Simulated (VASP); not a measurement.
Set up this calculation in VASP 6.6.1, as the native input.

- Task: single point
- Functional: PBE
- Dispersion: D3(BJ)
- Potentials or basis: VASP PAW PBE potentials, release 64 (C, Cl)
- Cutoff: 520 eV
- k mesh: 12 × 12 × 1
- Occupations: gaussian, width 0.02 eV
- Spin: no spin polarisation
- Dipole correction: yes
- Further INCAR settings: ALGO = Normal; EDIFF = 1e-06; NBANDS = 19

The structure of CCl lies in POSCAR:

```
CCl
1.0
    2.8949532147      0.0000000000      0.0000000000
   -1.4474766074      2.5071030267      0.0000000000
    0.0000000000      0.0000000000     32.0000000000
C Cl
2 2
Direct
    0.3333333333      0.6666666667      0.5079046376
    0.6666666667      0.3333333333      0.4920953624
    0.3333333333      0.6666666667      0.5626018327
    0.6666666667      0.3333333333      0.4373981673
```

One way to write it, as run:

INCAR

```
PREC = Accurate
ENCUT = 520
EDIFF = 1E-6
ISMEAR = 0
SIGMA = 0.02
LREAL = F
LASPH = T
NELM = 100
ALGO = Normal
ISIF = 2
LWAVE = F
LCHARG = F
LDIPOL = T
IDIPOL = 3
DIPOL = 0.5 0.5 0.500
GGA = PE
IVDW = 12
NBANDS = 19
```

KPOINTS

```
regular mesh
0
Gamma
  12 12 1
```

Potentials or basis: VASP PAW PBE potentials, release 64 (C, Cl).

Command:

```console
$ cat potpaw_PBE.64/C/POTCAR potpaw_PBE.64/Cl/POTCAR > POTCAR
$ mpirun -np 1 vasp_std > vasp.out
```

It gave:

```
Largest force              : 0.111 eV/Å
Band gap on the k mesh     : 1.54 eV
Dispersion energy per atom : -0.162 eV
```

Wall time 110 s on 1 thread of Intel(R) Xeon(R) Platinum 8488C (Sapphire Rapids) (shared host), peak memory 0.39 GiB.
